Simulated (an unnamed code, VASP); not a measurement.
## Ta4W in VASP and in the unnamed code

```
CELL_PARAMETERS angstrom
3.31955 0.00000 0.00000
0.00000 3.31955 0.00000
0.00000 0.00000 22.63910
ATOMIC_POSITIONS crystal
W 0.00000 0.00000 0.36202
Ta 0.50000 0.50000 0.42561
Ta 0.00000 0.00000 0.50000
Ta 0.50000 0.50000 0.57439
Ta 0.00000 0.00000 0.63798
```

Alike in both runs: task single point; functional PBE; k mesh 12 × 12 × 1; occupations fermi-dirac, width 0.08 eV; no spin polarisation.

```csv
,VASP,unnamed code
version,VASP 6.6.1,unnamed code
potentials or method,"VASP PAW PBE potentials, release 64 (W_sv, Ta_pv), cutoff 520 eV","all-electron LAPW, scalar-relativistic"
```

|  | VASP | unnamed code | unnamed code less VASP |
| --- | --- | --- | --- |
| rms of the force components (eV/Å) | 0.519 | 0.522 | +0.0026 |

Atom by atom the forces differ by 0.004 eV/Å (rms over components). The unnamed code ran all-electron here, and VASP with PAW potentials. The unnamed code's warnings: vacuum below fermi.

Spin-orbit coupling is off throughout.

Cost of the runs:

- unnamed code: 165 s of wall time on 2 threads of an Intel Xeon 6975P-C (Granite Rapids), started by `dft run input.yaml --threads 2 --pin off --max-ram 4096MiB --backend cpu --events-out ev --progress --plain --runs-dir out`.

Each run was timed once on a host shared with other jobs, which can slow it. A run may also have computed things that aren't shown. The unnamed code was a development build. These times show the scale of the cost.
